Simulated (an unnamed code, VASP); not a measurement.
## La3ScAs4: VASP beside the unnamed code

File INCAR:

```
ALGO = Normal
EDIFF = 1E-7
ENCUT = 520
GGA = PE
ISIF = 2
ISMEAR = -1
LASPH = True
LCHARG = False
LREAL = False
LWAVE = False
NBANDS = 42
NELM = 80
PREC = Accurate
SIGMA = 0.02
```

KPOINTS

```
k-points
0
Gamma
  4 4 4
```

The input POSCAR:

```
La3ScAs4
1.0
    5.9981665301      0.0000000000      0.0000000000
    0.0000000000      5.9981665301      0.0000000000
    0.0000000000      0.0000000000      5.9981665301
Sc As La
1 4 3
Direct
    0.0000000000      0.0000000000      0.0000000000
    0.5000000000      0.5000000000      0.5000000000
    0.0000000000      0.0000000000      0.5000000000
    0.0000000000      0.5000000000      0.0000000000
    0.5000000000      0.0000000000      0.0000000000
    0.5000000000      0.5000000000      0.0000000000
    0.5000000000      0.0000000000      0.5000000000
    0.0000000000      0.5000000000      0.5000000000
```

Input for the unnamed code:

```yaml
crystal:
  lattice:
    - [5.9981665301, 0.0, 0.0]
    - [0.0, 5.9981665301, 0.0]
    - [0.0, 0.0, 5.9981665301]
  atoms:
    - { symbol: Sc, position: [0.0, 0.0, 0.0] }
    - { symbol: As, position: [0.5, 0.5, 0.5] }
    - { symbol: La, position: [0.5, 0.5, 0.0] }
    - { symbol: As, position: [0.0, 0.0, 0.5] }
    - { symbol: La, position: [0.5, 0.0, 0.5] }
    - { symbol: As, position: [0.0, 0.5, 0.0] }
    - { symbol: La, position: [0.0, 0.5, 0.5] }
    - { symbol: As, position: [0.5, 0.0, 0.0] }
kpoints:
  mp_grid: { grid: [4, 4, 4] }
hamiltonian:
  xc: pbe
scf:
  occupations: { method: fermi_dirac, width: 0.02 }
  n_extra_bands: 6
output:
  forces: true
  stress: true
  eigenvalues: true
```

Alike in both runs: task single point; functional PBE; k mesh 4 × 4 × 4; occupations fermi-dirac, width 0.02 eV; no spin polarisation.

|  | VASP | unnamed code |
| --- | --- | --- |
| version | VASP 6.6.1 | unnamed code |
| potentials or method | VASP PAW PBE potentials, release 64 (Sc_sv, As, La) | plane waves, PAW |
| plane-wave cutoff (eV) | 520 | 420 |
| valence electrons in the cell | 64 | 104 |

|  | VASP | unnamed code | unnamed code less VASP |
| --- | --- | --- | --- |
| pressure (GPa) | 2.0 | 2.0 | +0.02 |

With one functional, cell and mesh, what is left measures potentials, basis and numerics. VASP's potentials hold 64 valence electrons a cell and the unnamed code's 104, so a difference there can come from the potentials and not from the codes.

Neither program's run includes spin-orbit coupling.

Time and hardware:

- unnamed code: 5.9 s of wall time on 2 threads of an Arm Neoverse V1, started by `dft run input.yaml --threads 2 --pin off --max-ram 3686MiB --backend cpu --events-out ev --progress --plain --runs-dir out`.

Each run was timed once on a shared host, so it is rough. A time includes anything else that the run computed. The unnamed code was a development build. These times show the scale of the cost.
